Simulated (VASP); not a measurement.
# BP in VASP: a series of runs

BP is run at these levels: PBEsol; tasks: single point.

All numbers are computed with VASP 6.6.1; they aren't measurements. Logs are shortened: lines on timing, memory, paths and dates and some standing lists are left out, and cuts for length are marked.

**1. The cell of the first run**

Symmetry: F-43m, No. 216, cubic system. Conventional cell: a = 4.442 Å, b = 4.442 Å, c = 4.442 Å, α = 90.00°, β = 90.00°, γ = 90.00°. Within 2.6 Å of B (site symmetry -43m) lie 4 P at 1.92 Å. Within 2.6 Å of P (site symmetry -43m) lie 4 B at 1.92 Å.

**2. Single point, PBEsol**

The input, INCAR:

```
SYSTEM = BP
PREC     = Accurate       ! precision mode
ENCUT    = 500            ! plane-wave cutoff, eV
EDIFF    = 1E-6           ! SCF threshold, eV
ISMEAR   = 0              ! smearing method
SIGMA    = 0.01           ! smearing width, eV
LREAL    = .FALSE.        ! projectors in reciprocal space
LASPH    = .TRUE.         ! aspherical terms in the spheres
NELM     = 120            ! most SCF steps
ALGO     = Normal         ! electronic algorithm
ISIF     = 2              ! what is computed and relaxed
LWAVE    = .FALSE.        ! write WAVECAR
LCHARG   = .FALSE.        ! write CHGCAR
GGA      = PS             ! functional
NBANDS   = 11             ! bands
GGA_COMPAT= .FALSE.
```

The input, KPOINTS:

```
regular mesh
0
G
  6 6 6
  0 0 0
```

The input, POSCAR:

```
BP
1.0
    0.0000000000      2.2208219882      2.2208219882
    2.2208219882      0.0000000000      2.2208219882
    2.2208219882      2.2208219882      0.0000000000
B P
1 1
Direct
    0.0000000000      0.0000000000      0.0000000000
    0.2500000000      0.2500000000      0.2500000000
```

Potentials or basis: VASP PAW PBE potentials, release 64 (B, P).

Run with:

```console
$ cat potpaw_PBE.64/B/POTCAR potpaw_PBE.64/P/POTCAR > POTCAR
$ mpirun -np 1 vasp_std > vasp.out
```

OUTCAR:

```text
SYSTEM = BP
   PREC = Accurate
   ENCUT = 500
   EDIFF = 1E-6
   ISMEAR = 0
   LREAL = .FALSE.
   LASPH = .TRUE.
   NELM = 120
   ISIF = 2
   GGA = PS

 ion  position               nearest neighbor table
   1  0.000  0.000  0.000-   2 1.92   2 1.92   2 1.92   2 1.92
   2  0.250  0.250  0.250-   1 1.92   1 1.92   1 1.92   1 1.92

  LATTYP: Found a face centered cubic cell.
 ALAT       =     4.4416439764

  Lattice vectors:

 A1 = (   0.0000000000,   2.2208219882,   2.2208219882)
 A2 = (   2.2208219882,   0.0000000000,   2.2208219882)
 A3 = (   2.2208219882,   2.2208219882,   0.0000000000)

Analysis of symmetry for initial positions (statically):
=====================================================================
 Subroutine PRICEL returns:
 Original cell was already a primitive cell.

 Routine SETGRP: Setting up the symmetry group for a
 face centered cubic supercell.

 Subroutine GETGRP returns: Found 24 space group operations
 (whereof 24 operations were pure point group operations)
 out of a pool of 48 trial point group operations.

The static configuration has the point symmetry T_d .

Analysis of symmetry for dynamics (positions and initial velocities):
=====================================================================
 Subroutine PRICEL returns:
 Original cell was already a primitive cell.

 Routine SETGRP: Setting up the symmetry group for a
 face centered cubic supercell.

 Subroutine GETGRP returns: Found 24 space group operations
 (whereof 24 operations were pure point group operations)
 out of a pool of 48 trial point group operations.

The dynamic configuration has the point symmetry T_d .

 Subroutine INISYM returns: Found 24 space group operations
 (whereof 24 operations are pure point group operations),
 and found     1 'primitive' translations

----------------------------------------------------------------------------------------

                                     Primitive cell

  volume of cell :      21.9064

  direct lattice vectors                    reciprocal lattice vectors
     0.000000000  2.220821988  2.220821988    -0.225141863  0.225141863  0.225141863
     2.220821988  0.000000000  2.220821988     0.225141863 -0.225141863  0.225141863
     2.220821988  2.220821988  0.000000000     0.225141863  0.225141863 -0.225141863

  length of vectors
     3.140716575  3.140716575  3.140716575     0.389957146  0.389957146  0.389957146

  position of ions in fractional coordinates (direct lattice)
     0.000000000  0.000000000  0.000000000
[... 76 lines left out ...]
   ISYM   =      2    0-nonsym 1-usesym 2-fastsym
   POTIM  = 0.5000    time-step for ionic-motion
   TEBEG  =    0.0;   TEEND  =   0.0 temperature during run
   PSTRESS=    0.0 pullay stress
   NELECT =       8.0000    total number of electrons
   NUPDOWN=      -1.0000    fix difference up-down
   EMIN   =  10.00;   EMAX   =-10.00  energy-range for DOS
   EFERMI =   0.00;   METHOD = LEGACY
   ISMEAR =     0;   SIGMA  =   0.01  broadening in eV -4-tet -1-fermi 0-gaus
   EFERMI_NEDOS =   21; number of points for ismear=-14 and -15
   IALGO  =     38    algorithm
   IMIX   =      4    mixing-type and parameters
     AMIX     =   0.40;   BMIX     =  1.00
     AMIX_MAG =   1.60;   BMIX_MAG =  1.00
  volume/ion in A,a.u.               =      10.95        73.92
  Fermi-wavevector in a.u.,A,eV,Ry     =   1.170167  2.211294 18.630324  1.369290
  Thomas-Fermi vector in A             =   2.306629
   LORBIT       =      0    0 simple, 1 ext, 2 COOP (PROOUT), +10 PAW based schemes
   GGA     = PS    functional components
   LHFCALC =     F    Hartree Fock is set to
   AEXX    =    0.0000 exact exchange contribution
   IVDW    =     0    specifies the selected vdW correction
   LEPSILON=     F    determine dielectric tensor
   LRPA    =     F    only Hartree local field effects (RPA)
 non-spin polarized calculation
 Gauss-broadening in eV      SIGMA  =   0.01
  energy-cutoff  :      500.00
  volume of cell :       21.91
 maximum number of plane-waves:       568
   NGX = 11   NGY = 11   NGZ = 11

 number of electron       8.0000000 magnetization

 Free energy of the ion-electron system (eV)
  ---------------------------------------------------
  ext. energy  EPLUGINS =         0.00000000
  ---------------------------------------------------
  free energy    TOTEN  =       -13.61771275 eV

  energy without entropy =      -13.61771275  energy(sigma->0) =      -13.61771275

 E-fermi :   8.2321     XC(G=0): -11.3164

 val. band max:        8.1904414062   @ k =   0.0000   0.0000   0.0000
 cond. band min:       9.2832621340   @ k =   0.5000   0.5000   0.0000
 fundamental gap:      1.0928207277
 Fermi energy:         8.2321423604

 k-point     1 :       0.0000    0.0000    0.0000
  band No.  band energies     occupation
      1      -7.8967      2.00000
      2       8.1904      2.00000
      3       8.1904      2.00000
      4       8.1904      2.00000
      5      11.6474      0.00000
      6      11.6474      0.00000
      7      11.6474      0.00000
      8      16.5251      0.00000
      9      19.8889      0.00000
     10      20.5018      0.00000
     11      20.5018      0.00000
[... 197 lines left out ...]
 k-point    16 :      -0.3333    0.5000    0.1667
  band No.  band energies     occupation
      1      -2.4292      2.00000
      2      -0.3346      2.00000
      3       2.4897      2.00000
      4       2.5997      2.00000
      5      11.9195      0.00000
      6      12.6411      0.00000
      7      17.6770      0.00000
      8      18.3783      0.00000
      9      21.5846      0.00000
     10      24.9316      0.00000
     11      25.4901      0.00000

------------------------ aborting loop because EDIFF is reached ----------------------------------------

  FORCE on cell =-STRESS in cart. coord.  units (eV):
  Direction    XX          YY          ZZ          XY          YZ          ZX
  --------------------------------------------------------------------------------------
  -------------------------------------------------------------------------------------
  Total        1.3821362      1.3821362      1.3821362      0.0000000      0.0000000      0.0000000
  in kB      101.0858061    101.0858061    101.0858061      0.0000000      0.0000000      0.0000000
  external PRESSURE =     101.0858061 kB  Pullay stress =       0.0000000 kB

 VOLUME and BASIS-vectors are now :
 -----------------------------------------------------------------------------
  energy-cutoff  :      500.00
  volume of cell :       21.91
      direct lattice vectors                 reciprocal lattice vectors
     0.000000000  2.220821988  2.220821988    -0.225141863  0.225141863  0.225141863
     2.220821988  0.000000000  2.220821988     0.225141863 -0.225141863  0.225141863
     2.220821988  2.220821988  0.000000000     0.225141863  0.225141863 -0.225141863

 POSITION                                       TOTAL-FORCE (eV/Angst)
 -----------------------------------------------------------------------------------
      0.00000      0.00000      0.00000        -0.000000     -0.000000     -0.000000
      1.11041      1.11041      1.11041         0.000000      0.000000      0.000000
 -----------------------------------------------------------------------------------
    total drift:                                0.000000      0.000000      0.000000

  FREE ENERGIE OF THE ION-ELECTRON SYSTEM (eV)
  ---------------------------------------------------
  free  energy   TOTEN  =       -13.6177127478 eV

  energy  without entropy=      -13.6177127478  energy(sigma->0) =      -13.61771275
```

stdout:

```text
POSCAR found type information on POSCAR B P
 POSCAR found :  2 types and       2 ions
 scaLAPACK will be used
 -----------------------------------------------------------------------------
|                                                                             |
|                                                                             |
|     You enforced a specific xc type in the INCAR file but a different       |
|     I HOPE YOU KNOW WHAT YOU ARE DOING!                                     |
|                                                                             |
 -----------------------------------------------------------------------------

 LDA part: xc-table for (Slater+PW92), standard interpolation
 POSCAR, INCAR and KPOINTS ok, starting setup
 FFT: planning ... GRIDC
 FFT: planning ... GRID_SOFT
 FFT: planning ... GRID
 WAVECAR not read
 entering main loop
```

Run time: 4.1 s. Hardware: 1 thread of Intel Xeon Platinum 8375C at 2.90GHz (Ice Lake), shared host; peak memory 0.13 GiB.

Results:

```
Free energy            : -13.6177 eV
Pressure               : 10.1 GPa
Band gap on the k mesh : 1.09 eV, indirect (least direct gap 3.46 eV)
```

Levels at points of the mesh, in eV from the valence-band top:
| k point | band 1 | band 2 | band 3 | band 4 | band 5 | band 6 | band 7 | band 8 | band 9 |
| --- | --- | --- | --- | --- | --- | --- | --- | --- | --- |
| (0.00, 0.00, 0.00) | -16.09 | 0.00 | 0.00 | 0.00 | 3.46 | 3.46 | 3.46 | 8.33 | 11.70 |
| (0.50, 0.00, 0.00) | -12.48 | -9.57 | -1.84 | -1.84 | 4.12 | 4.69 | 4.69 | 10.14 | 15.02 |
| (0.50, 0.50, 0.00) | -10.87 | -8.94 | -4.38 | -4.38 | 1.09 | 1.46 | 12.70 | 12.70 | 15.93 |

Caveat: the PAW data sets were made with another functional, which shifts forces and pressure a little. A k mesh can miss the band edges.

(Part 1 of 2 ends here.)
